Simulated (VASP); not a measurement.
# Si36BMo18 (a cell with a defect) in VASP: further runs

Si36BMo18 (a cell with a defect) is run at these levels: PBE; tasks: single point.

All numbers are computed with VASP 6.6.1; they aren't measurements. Logs are shortened: lines on timing, memory, paths and dates and some standing lists are left out, and cuts for length are marked.

## 1. The cell of the first run

The cell holds a defect, 55 atoms: a = 9.651 Å, b = 9.651 Å, c = 9.093 Å, α = 110.72°, β = 110.72°, γ = 90.00°.

## 2. Single point, PBE

Contents of INCAR:

```
  PREC = Accurate
  ENCUT = 520
  EDIFF = 1E-6
  ISMEAR = 1
  SIGMA = 0.1
  LREAL = Auto
  LASPH = T
  NELM = 80
  ALGO = Normal
  ISIF = 2
  LWAVE = F
  LCHARG = T
  GGA = PE
  LELF = T
  LVHAR = T
  NBANDS = 232
  LUSENCCL = F
```

Contents of KPOINTS:

```
Automatic mesh
0
Gamma
  2 2 2
```

Contents of POSCAR:

```
Si36BMo18
1.0
    9.6508102900      0.0000000000      0.0000000000
    0.0000000000      9.6508102900      0.0000000000
   -3.2169367600     -3.2169367600      7.8733419800
Si Mo B
36 18 1
Direct
    0.2463166194      0.2202160272      0.1594526943
    0.1131048565      0.0871985259      0.3408331177
    0.2219029566      0.2220054274      0.6662664004
    0.1113646245      0.1114538981      0.8339663788
    0.2234727647      0.5567067768      0.1634589852
    0.1130374328      0.4735980100      0.3404858868
    0.2206183544      0.5561807780      0.6662895814
    0.1101128899      0.4445296233      0.8339488361
    0.2233962906      0.8856122545      0.1634690186
    0.1112392515      0.7784560854      0.3344655386
    0.2221295074      0.8884592297      0.6665902631
    0.1104797394      0.7796814837      0.8354624248
    0.5549778024      0.2221247761      0.1657530871
    0.4477246608      0.1099706269      0.3367889400
    0.5536793514      0.2228671578      0.6647639084
    0.4448717184      0.1112250220      0.8336352955
    0.5545564924      0.5562895036      0.1650269949
    0.4477328390      0.4486433554      0.3365701401
    0.5547921566      0.5544473433      0.6647343507
    0.4440484523      0.4464823925      0.8313862327
    0.5547099478      0.8872682357      0.1652254577
    0.4460786642      0.7786536765      0.3350099955
    0.5574360626      0.8887647341      0.6672198817
    0.4445866107      0.7759146371      0.8330090171
    0.8598588303      0.2202641567      0.1596366728
    0.7766489961      0.1098991729      0.3367590282
    0.8888454312      0.2232500054      0.6662559479
    0.7771743611      0.1127402641      0.8339112513
    0.8846888804      0.5567863062      0.1634241285
    0.7765558701      0.4486506398      0.3367708692
    0.8887165859      0.5548260047      0.6657863003
    0.7785032408      0.4446585455      0.8344217785
    0.8847380996      0.8856127557      0.1636544421
    0.7771009831      0.7787978853      0.3352075943
    0.8868916958      0.8892867746      0.6688399010
    0.7789135220      0.7785794532      0.8354862799
    0.0016345921      0.0044027660      0.0057748168
   -0.0010560595     -0.0005852785      0.5018051566
    0.0013555162      0.3336703341      0.0043147516
   -0.0002778655      0.3320439148      0.4959415819
   -0.0000834303      0.6666278560      0.0001098310
   -0.0015933651      0.6689437059      0.5012316574
    0.3342263499     -0.0012522172     -0.0008010015
    0.3345994995     -0.0008541471      0.5010084388
    0.3339405039      0.3343896700     -0.0016008382
    0.3289633238      0.3317313337      0.4944291146
    0.3327881995      0.6662257519     -0.0017587974
    0.3345463907      0.6683915261      0.5001931439
    0.6649653393     -0.0011845911      0.0000334453
    0.6671310324      0.0005939347      0.5019934720
    0.6644031773      0.3349481262     -0.0009998118
    0.6667456495      0.3334558902      0.5001039560
    0.6654738966      0.6661578986     -0.0010867281
    0.6671825729      0.6678927483      0.5013061865
    0.0833897075      0.2500996178      0.2501016589
```

Potentials or basis: VASP PAW PBE potentials, release 64 (Si, Mo_sv, B).

Started as:

```console
$ cat potpaw_PBE.64/Si/POTCAR potpaw_PBE.64/Mo_sv/POTCAR potpaw_PBE.64/B/POTCAR > POTCAR
$ mpirun -np 1 vasp_std > vasp.out
```

OUTCAR:

```text
PREC = Accurate
   ENCUT = 520
   EDIFF = 1E-6
   ISMEAR = 1
   LREAL = Auto
   LASPH = T
   NELM = 80
   ISIF = 2
   GGA = PE

 ion  position               nearest neighbor table
   1  0.246  0.220  0.159-  55 2.00  43 2.47  45 2.47  18 2.55  14 2.55   4 2.58  46 2.65  37 2.73
                            39 2.74  13 2.96   6 3.00   2 3.00
   2  0.113  0.087  0.341-  55 2.00  44 2.47  38 2.47  33 2.55   9 2.55   3 2.57  37 2.65  46 2.73
                            40 2.74  10 2.96  25 3.00   1 3.00
   3  0.222  0.222  0.666-   2 2.57  45 2.62   4 2.63  16 2.63  38 2.63  44 2.63  40 2.63  46 2.64
                             8 2.64  20 2.64
   4  0.111  0.111  0.834-   1 2.58  38 2.62   3 2.63  11 2.63  45 2.63  43 2.63  39 2.63  37 2.63
                            27 2.64  35 2.64
   5  0.223  0.557  0.163-   6 2.55  47 2.59   8 2.59  41 2.61  45 2.62  22 2.63  39 2.63  18 2.65
                            10 2.65  48 2.65
   6  0.113  0.474  0.340-  55 2.00  48 2.47  42 2.47  29 2.55   5 2.55   7 2.58  39 2.66  46 2.73
                            40 2.74  10 2.96  25 2.99   1 3.00
   7  0.221  0.556  0.666-   6 2.58  47 2.61  20 2.62  24 2.62  42 2.63  40 2.63   8 2.63  12 2.64
                            46 2.64  48 2.64
   8  0.110  0.445  0.834-   5 2.59  27 2.61  41 2.62  45 2.62  31 2.62  47 2.63   7 2.63   3 2.64
                            39 2.64  40 2.66
   9  0.223  0.886  0.163-   2 2.55  12 2.58  47 2.59  41 2.61  43 2.62  22 2.62  37 2.63  10 2.64
[... 78 lines left out ...]
                             7 2.64   5 2.65  44 3.19  54 3.21  46 3.23  42 3.25
  49  0.665  0.999  0.000-  25 2.47  21 2.61  33 2.61  24 2.62  16 2.62  23 2.62  13 2.62  36 2.62
                            28 2.64  26 2.65  43 3.19  53 3.21  37 3.23  51 3.25
  50  0.667  0.001  0.502-  14 2.59  26 2.59  23 2.61  28 2.61  35 2.61  34 2.62  22 2.62  15 2.63
                            27 2.63  21 2.65  38 3.20  44 3.21  54 3.21  52 3.22
  51  0.664  0.335  0.999-  25 2.47  17 2.61  29 2.61  16 2.62  32 2.62  20 2.62  13 2.63  28 2.63
                            15 2.63  30 2.66  45 3.19  53 3.20  39 3.24  49 3.25
  52  0.667  0.333  0.500-  26 2.61  14 2.61  19 2.62  30 2.62  27 2.62  15 2.62  18 2.62  31 2.62
                            32 2.63  13 2.63  50 3.22  54 3.22  40 3.23  46 3.24
  53  0.665  0.666  0.999-  29 2.59  33 2.59  20 2.61  24 2.61  17 2.61  21 2.62  36 2.62  32 2.62
                            19 2.63  34 2.65  51 3.20  49 3.21  47 3.21  41 3.22
  54  0.667  0.668  0.501-  30 2.59  18 2.59  35 2.61  23 2.61  34 2.61  22 2.62  19 2.62  31 2.63
                            36 2.63  17 2.65  42 3.20  48 3.21  50 3.21  52 3.22
  55  0.083  0.250  0.250-   1 2.00   2 2.00   6 2.00  25 2.00  46 2.49  37 2.49  39 2.51  40 2.51

  LATTYP: Found a base centered monoclinic cell.
 ALAT       =    13.6483068000
 B/A-ratio  =     1.0000000000
 C/A-ratio  =     0.6662535274
 COS(beta)  =    -0.5003100461

  Lattice vectors:

 A1 = (   9.6508102900,   0.0000000000,   0.0000000000)
 A2 = (   0.0000000000,   9.6508102900,   0.0000000000)
 A3 = (  -3.2169367600,  -3.2169367600,   7.8733419800)

Analysis of symmetry for initial positions (statically):
=====================================================================
 Subroutine PRICEL returns:
 Original cell was already a primitive cell.

 Routine SETGRP: Setting up the symmetry group for a
 base centered monoclinic supercell.

 Subroutine GETGRP returns: Found  1 space group operations
 (whereof  1 operations were pure point group operations)
 out of a pool of  4 trial point group operations.

The static configuration has the point symmetry C_1 .

Analysis of symmetry for dynamics (positions and initial velocities):
=====================================================================
 Subroutine PRICEL returns:
 Original cell was already a primitive cell.

 Routine SETGRP: Setting up the symmetry group for a
 base centered monoclinic supercell.

 Subroutine GETGRP returns: Found  1 space group operations
 (whereof  1 operations were pure point group operations)
 out of a pool of  4 trial point group operations.

The dynamic configuration has the point symmetry C_1 .

 Subroutine INISYM returns: Found  1 space group operations
 (whereof  1 operations are pure point group operations),
 and found     1 'primitive' translations

----------------------------------------------------------------------------------------

                                     Primitive cell

[... 138 lines left out ...]
     0.000000000  0.000000000  0.063505434     0.000000000  0.000000000  0.500000000

  Length of vectors
     0.055966861  0.055966861  0.063505434

  Shift w.r.t. Gamma in fractional coordinates (k-lattice)
     0.000000000  0.000000000  0.000000000

 Subroutine IBZKPT returns following result:
 ===========================================

 Found      8 irreducible k-points:

 Following reciprocal coordinates:
            Coordinates               Weight
  0.000000  0.000000  0.000000      1.000000
  0.500000  0.000000  0.000000      1.000000
  0.000000  0.500000  0.000000      1.000000
  0.500000  0.500000  0.000000      1.000000
  0.000000  0.000000  0.500000      1.000000
  0.500000  0.000000  0.500000      1.000000
  0.000000  0.500000  0.500000      1.000000
  0.500000  0.500000  0.500000      1.000000
   k-points           NKPTS =      8   k-points in BZ     NKDIM =      8   number of bands    NBANDS=    232
   number of dos      NEDOS =    301   number of ions     NIONS =     55
   total plane-waves  NPLWV = 362880
   dimension x,y,z NGX =    72 NGY =   72 NGZ =   70
   dimension x,y,z NGXF=   144 NGYF=  144 NGZF=  140
   ions per type =              36  18   1
   NGX,Y,Z   is equivalent  to a cutoff of  12.40, 12.40, 12.80 a.u.
   NGXF,Y,Z  is equivalent  to a cutoff of  24.81, 24.81, 25.60 a.u.
 SYSTEM =  unknown system
   PREC   = accura    normal or accurate (medium, high low for compatibility)
   ISTART =      0    job   : 0-new  1-cont  2-samecut
   ICHARG =      2    charge: 1-file 2-atom 10-const
   ISPIN  =      1    spin polarized calculation?
   LNONCOLLINEAR =      F non collinear calculations
   LSORBIT =      F    spin-orbit coupling
   LASPH  =      T    aspherical Exc in radial PAW
   ENCUT  =  520.0 eV  38.22 Ry    6.18 a.u.  17.94 17.94 16.91*2*pi/ulx,y,z
   NELM   =     80;   NELMIN=  2; NELMDL= -5     # of ELM steps
   EDIFF  = 0.1E-05   stopping-criterion for ELM
   LREAL  =      T    real-space projection
   EDIFFG = 0.1E-04   stopping-criterion for IOM
   NSW    =      0    number of steps for IOM
   IBRION =     -1    ionic relax: 0-MD 1-quasi-New 2-CG
   NFREE  =      0    steps in history (QN), initial steepest desc. (CG)
   ISIF   =      2    stress and relaxation
   ISYM   =      2    0-nonsym 1-usesym 2-fastsym
   POTIM  = 0.5000    time-step for ionic-motion
   TEBEG  =    0.0;   TEEND  =   0.0 temperature during run
   PSTRESS=    0.0 pullay stress
   NELECT =     399.0000    total number of electrons
   NUPDOWN=      -1.0000    fix difference up-down
   EMIN   =  10.00;   EMAX   =-10.00  energy-range for DOS
   EFERMI =   0.00;   METHOD = LEGACY
   ISMEAR =     1;   SIGMA  =   0.10  broadening in eV -4-tet -1-fermi 0-gaus
   EFERMI_NEDOS =   21; number of points for ismear=-14 and -15
   IALGO  =     38    algorithm
   IMIX   =      4    mixing-type and parameters
     AMIX     =   0.40;   BMIX     =  1.00
     AMIX_MAG =   1.60;   BMIX_MAG =  1.00
  volume/ion in A,a.u.               =      13.33        89.97
  Fermi-wavevector in a.u.,A,eV,Ry     =   1.336504  2.525626 24.303308  1.786243
  Thomas-Fermi vector in A             =   2.465125
   LORBIT       =      0    0 simple, 1 ext, 2 COOP (PROOUT), +10 PAW based schemes
   GGA     = PE    functional components
   LHFCALC =     F    Hartree Fock is set to
   AEXX    =    0.0000 exact exchange contribution
   IVDW    =     0    specifies the selected vdW correction
   LEPSILON=     F    determine dielectric tensor
   LRPA    =     F    only Hartree local field effects (RPA)
 non-spin polarized calculation
 Methfessel and Paxton  Order N= 1 SIGMA  =   0.10
  energy-cutoff  :      520.00
  volume of cell :      733.31
 maximum number of plane-waves:     19778
 NGX is ok and might be reduce to    72

 number of electron     399.0000012 magnetization

 Free energy of the ion-electron system (eV)
  ---------------------------------------------------
  ext. energy  EPLUGINS =         0.00000000
  ---------------------------------------------------
  free energy    TOTEN  =      -423.06554253 eV

  energy without entropy =     -423.05608592  energy(sigma->0) =     -423.06239033

 E-fermi :  12.6221     XC(G=0): -12.4080

 val. band max:       12.6020401265   @ k =   0.0000   0.0000   0.5000
 cond. band min:      12.6442603193   @ k =   0.0000   0.0000   0.5000
 fundamental gap:      0.0422201928
 Fermi energy:        12.6220603601

 k-point     1 :       0.0000    0.0000    0.0000
  band No.  band energies     occupation
      1     -48.6711      2.00000
      2     -48.6708      2.00000
      3     -48.6607      2.00000
      4     -48.6606      2.00000
      5     -48.5149      2.00000
      6     -48.5146      2.00000
[... 1701 lines left out ...]
    210      13.7966     -0.00000
    211      13.8208     -0.00000
 [bands above 211 left out]

------------------------ aborting loop because EDIFF is reached ----------------------------------------

  FORCE on cell =-STRESS in cart. coord.  units (eV):
  Direction    XX          YY          ZZ          XY          YZ          ZX
  --------------------------------------------------------------------------------------
  -------------------------------------------------------------------------------------
  Total       13.2680609     13.2652169      5.6379666      0.9113917      1.3682836      1.3560535
  in kB       28.9888753     28.9826616     12.3181760      1.9912646      2.9895101      2.9627890
  external PRESSURE =      23.4299043 kB  Pullay stress =       0.0000000 kB

 VOLUME and BASIS-vectors are now :
 -----------------------------------------------------------------------------
  energy-cutoff  :      520.00
  volume of cell :      733.31
      direct lattice vectors                 reciprocal lattice vectors
     9.650810290  0.000000000  0.000000000     0.103618242 -0.000000000  0.042336956
     0.000000000  9.650810290  0.000000000    -0.000000000  0.103618242  0.042336956
    -3.216936760 -3.216936760  7.873341980     0.000000000  0.000000000  0.127010868

 POSITION                                       TOTAL-FORCE (eV/Angst)
 -----------------------------------------------------------------------------------
      1.86421      1.61231      1.25543        -0.012671     -0.002402      0.006253
     -0.00489     -0.25490      2.68350         0.006349      0.005981     -0.009004
     -0.00179     -0.00080      5.24574         0.000360      0.002313      0.001929
     -1.60806     -1.60720      6.56610        -0.002516     -0.000141     -0.001621
      1.63086      4.84683      1.28697        -0.003158     -0.004676      0.007019
     -0.00442      3.47528      2.68076         0.003998     -0.005638     -0.011341
[... 47 lines left out ...]
      4.82618      4.83304      3.94696         0.001418     -0.000784      0.000144
      0.00022      1.60910      1.96914        -0.007763      0.001428     -0.000069
 -----------------------------------------------------------------------------------
    total drift:                                0.000717     -0.001621      0.001715

  FREE ENERGIE OF THE ION-ELECTRON SYSTEM (eV)
  ---------------------------------------------------
  free  energy   TOTEN  =      -423.0655425294 eV

  energy  without entropy=     -423.0560859244  energy(sigma->0) =     -423.06239033
```

Run time: 5.8 min. Hardware: 1 × NVIDIA H100 80GB with 1 thread of AMD EPYC 7R13 (Zen 3), shared host; peak memory 2.2 GiB.

What came out:

```
Free energy            : -423.0655 eV
Pressure               : 2.3 GPa
Largest force          : 0.017 eV/Å
Band gap on the k mesh : zero (an odd number of electrons rules out a gap without spin polarisation)
```

Forces on the atoms (eV/Å):
```
Si  -0.013 -0.002  0.006
Si   0.006  0.006 -0.009
Si   0.000  0.002  0.002
Si  -0.003  0.000 -0.002
Si  -0.003 -0.005  0.007
Si   0.004 -0.006 -0.011
Si   0.001  0.000  0.003
Si  -0.002 -0.002 -0.006
Si  -0.005  0.003  0.004
Si  -0.002 -0.003 -0.002
Si   0.000  0.001  0.002
Si  -0.001 -0.001 -0.004
Si  -0.002  0.001  0.003
Si   0.002  0.004 -0.006
Si   0.002  0.003  0.004
Si   0.002  0.000 -0.003
Si   0.002 -0.002  0.005
Si   0.000 -0.001 -0.004
Si  -0.001  0.000  0.005
Si   0.001  0.000 -0.008
Si   0.000  0.002  0.005
Si   0.000  0.000 -0.005
Si   0.001  0.000  0.004
Si   0.002 -0.001 -0.005
Si  -0.001 -0.002  0.017
Si   0.006  0.004 -0.009
Si   0.001  0.003  0.008
Si   0.001 -0.002 -0.003
Si   0.002 -0.004  0.007
Si   0.005 -0.003 -0.007
Si   0.000  0.001  0.004
Si   0.001 -0.002 -0.003
Si   0.000  0.003  0.004
Si   0.000 -0.001 -0.006
Si  -0.002  0.002  0.007
Si   0.001  0.000 -0.004
Mo   0.002 -0.002 -0.005
Mo   0.000 -0.003 -0.001
Mo   0.000  0.000 -0.006
Mo  -0.001 -0.002  0.001
Mo  -0.001  0.002  0.001
Mo  -0.001  0.004  0.001
Mo   0.003 -0.002 -0.001
Mo  -0.001 -0.003  0.002
Mo   0.004  0.003  0.002
Mo   0.002 -0.002  0.007
Mo  -0.001  0.002  0.001
Mo   0.001  0.003  0.002
Mo  -0.001 -0.002 -0.002
Mo  -0.001 -0.002 -0.001
Mo   0.000  0.002 -0.002
Mo  -0.003 -0.001  0.000
Mo   0.001  0.002  0.000
Mo   0.001 -0.001  0.000
B   -0.008  0.001  0.000
```

Caveat: the k points lie up to 0.40 Å⁻¹ apart, too coarse for converged energies and pressures of a metal; an odd number of electrons without spin polarisation forces a metal; a magnetic or distorted state may lie lower.

(Continued in part 2 of 2.)

The gap in the log of VASP goes by the Fermi energy; the results here count the filled bands.